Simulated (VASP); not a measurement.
Write the native input for VASP 6.6.1 that does the following.

```
Task                   : single point
Functional             : PBE
Dispersion             : D3(BJ)
Potentials or basis    : VASP PAW PBE potentials, release 64 (S, H)
Cutoff                 : 400 eV
k mesh                 : 1 × 1 × 1
Occupations            : gaussian, width 0.005 eV
Spin                   : no spin polarisation
Dipole correction      : no
Further INCAR settings : ALGO = Normal; EDIFF = 1e-06; NBANDS = 11; NELMDL = -8
```

The structure of SH2 lies in POSCAR:

```
H2S
1.0
   12.3255669104      0.0000000000      0.0000000000
    0.0000000000     12.8255669104      0.0000000000
    0.0000000000      0.0000000000     13.3255669104
S H
1 2
Direct
    0.5294691547      0.5110600716      0.4594833136
    0.5162436291      0.4312875927      0.5244762626
    0.4663475962      0.5742980557      0.5158113338
```

One way to write it, as run:

INCAR

```
SYSTEM = H2S
  ALGO = Normal
  EDIFF = 1E-6
  ENCUT = 400
  GGA = PE
  GGA_COMPAT = .FALSE.
  ISIF = 2
  ISMEAR = 0
  IVDW = 12
  LASPH = .TRUE.
  LCHARG = .FALSE.
  LREAL = .FALSE.
  LWAVE = .FALSE.
  NBANDS = 11
  NELM = 120
  NELMDL = -8
  PREC = Accurate
  SIGMA = 0.005
```

KPOINTS

```
k-points
0
G
  1 1 1
  0 0 0
```

Potentials or basis: VASP PAW PBE potentials, release 64 (S, H).

The run is started by

```bash
$ cat potpaw_PBE.64/S/POTCAR potpaw_PBE.64/H/POTCAR > POTCAR
$ mpirun -np 1 vasp_gam > vasp.out
```

Results of the run:

```
Largest force                   : 0.047 eV/Å
Gap between the frontier levels : 5.37 eV
Dispersion energy per atom      : -0.007 eV
```

Wall time 79 s on 1 thread of AMD EPYC 7R43 64-Core Processor (Zen 3), on a shared host, peak memory 0.93 GiB.
